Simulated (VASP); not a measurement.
Wanted: the native input for a VASP 6.6.1 run.

```
Task                   : relaxation of cell and atoms
Functional             : PBE
Potentials or basis    : VASP PAW PBE potentials, release 64 (K_sv, Si)
Cutoff                 : 500 eV
k mesh                 : 4 × 4 × 4
Occupations            : gaussian, width 0.1 eV
Spin                   : no spin polarisation
Dipole correction      : no
Further INCAR settings : ALGO = Normal; EDIFF = 1e-07; IBRION = 2; EDIFFG = -0.04; NSW = 90; ISIF = 3
```

The structure of KSi2 lies in POSCAR:

```
KSi2
1.0
    0.0000000000      3.4192395800      3.4192395800
    3.4192395800      0.0000000000      3.4192395800
    3.4192395800      3.4192395800      0.0000000000
K Si
1 2
Direct
    0.0000000000      0.0000000000      0.0000000000
    0.7500000000      0.7500000000      0.7500000000
    0.5000000000      0.5000000000      0.5000000000
```

The cell was generated, and may not be a known phase.

These files were run (other wordings do the same):

INCAR

```
SYSTEM = KSi2
PREC = Accurate
ENCUT = 500
EDIFF = 1E-7
ISMEAR = 0
SIGMA = 0.1
LREAL = .False.
LASPH = .True.
NELM = 120
ALGO = Normal
ISIF = 3
LWAVE = .False.
LCHARG = .False.
GGA = PE
IBRION = 2
NSW = 90
EDIFFG = -0.04
GGA_COMPAT = .False.
NELMIN = 4
```

KPOINTS

```
Automatic mesh
0
Gamma
  4 4 4
  0 0 0
```

Potentials or basis: VASP PAW PBE potentials, release 64 (K_sv, Si).

Command:

```bash
$ cat potpaw_PBE.64/K_sv/POTCAR potpaw_PBE.64/Si/POTCAR > POTCAR
$ mpirun -np 1 vasp_std > vasp.out
```

It gave:

* Relaxed volume: 24.59 Å³/atom
* Relaxed cell: a = 4.708 Å, b = 4.708 Å, c = 4.708 Å, α = 60.00°, β = 60.00°, γ = 60.00°
* Space group after relaxing (to 0.1 Å): F-43m (No. 216)
* Energy gained by relaxing: 15.0 meV/atom
* Ionic steps: 3
* Pressure after relaxing: 0.0 GPa
* Band gap on the k mesh: zero (an odd number of electrons rules out a gap without spin polarisation)

Caveat: the k points lie up to 0.41 Å⁻¹ apart in the final cell, too coarse for converged energies and pressures of a metal; an odd number of electrons without spin polarisation forces a metal; a magnetic or distorted state may lie lower.

It took 28 s on 1 thread of Intel Xeon 8481C, with other jobs on the host, peak memory 0.21 GiB.
